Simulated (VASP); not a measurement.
Set up this calculation in VASP 6.6.1, as the native input.

| Property | Result |
| --- | --- |
| Task | single point |
| Functional | PBE |
| Potentials or basis | VASP PAW PBE potentials, release 64 (Cs_sv, Ti_sv) |
| Cutoff | 500 eV |
| k mesh | 7 × 7 × 7 |
| Occupations | fermi-dirac, width 0.05 eV |
| Spin | no spin polarisation |
| Dipole correction | no |
| Further INCAR settings | ALGO = Normal; EDIFF = 1e-06; NBANDS = 18 |

The structure of CsTi lies in POSCAR:

```
CsTi
1.0
    0.0000000000      3.1958930125      3.1958930125
    3.1958930125      0.0000000000      3.1958930125
    3.1958930125      3.1958930125      0.0000000000
Cs Ti
1 1
Direct
    0.5000000000      0.5000000000      0.5000000000
    0.0000000000      0.0000000000      0.0000000000
```

The input as run:

INCAR

```
SYSTEM = CsTi
ALGO = Normal ; EDIFF = 1E-6
ENCUT = 500 ; GGA = PE
GGA_COMPAT = .FALSE. ; ISIF = 2
ISMEAR = -1 ; LASPH = .TRUE.
LCHARG = .TRUE. ; LELF = .TRUE.
LREAL = .FALSE. ; LVHAR = .TRUE.
LWAVE = .FALSE. ; NBANDS = 18
NELM = 120 ; PREC = Accurate
SIGMA = 0.05
```

KPOINTS

```
k-points
0
G
  7 7 7
  0 0 0
```

Potentials or basis: VASP PAW PBE potentials, release 64 (Cs_sv, Ti_sv).

The run is started by

```bash
$ cat potpaw_PBE.64/Cs_sv/POTCAR potpaw_PBE.64/Ti_sv/POTCAR > POTCAR
$ mpirun -np 1 vasp_std > vasp.out
```

Results of the run:

```yaml
Pressure: 2.9 GPa
Band_gap_on_the_k_mesh: zero (an odd number of electrons rules out a gap without spin polarisation)
```

Caveat: spin-orbit coupling is left out, which moves the levels of the heavy elements.

Run time: 76 s on 1 thread of Intel Xeon 8481C, with other jobs on the host, peak memory 0.2 GiB.
